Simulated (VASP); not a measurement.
Runs of VASP 6.6.1 on Ti3Al. The structure is that of space group Fm-3m (No. 225), or close to it. The cells are those of the table. 

```tsv
cell	gap on the mesh (eV)	pressure (GPa)
a = 4.417 Å, angles 60.0°, 4 atoms	none	(b)
a = 4.779 Å, angles 60.0°, 4 atoms	none	-15.1
a = 4.513 Å, angles 60.0°, 4 atoms	none	-0.7
a = 4.861 Å, angles 60.0°, 4 atoms	none	(a)
a = 4.694 Å, angles 60.0°, 4 atoms	none	-11.7
a = 4.100 Å, angles 60.0°, 4 atoms	none	55.1
```

Alike in all rows: task single point; level PBEsol; potentials or basis VASP PAW PBE potentials, release 64 (Ti_sv, Al); no spin polarisation; k mesh 12 × 12 × 12; cutoff (eV) 520; smearing gaussian 0.15 eV.

Estimate the missing entries.

(a) -17.6; (b) 7.8.

Caveats: the PAW data sets were made with another functional, which shifts forces and pressure a little; the cell stands under tension (at least some runs); the cell stands under pressure (at least some runs).

A gap of «none» marks levels without a gap at the run's occupations.

Timing: 6 timed runs behind this (PBEsol single point; inputs of 4 atoms) needed 2 to 14 min of wall time each (median 9.9 min), on one MPI rank of AMD EPYC 9R45 (Zen 5) or Intel Xeon Platinum 8259CL (Skylake/Cascade Lake). Launch command: `mpirun -np 1 vasp_std > vasp.out`. The hosts were shared with other jobs.
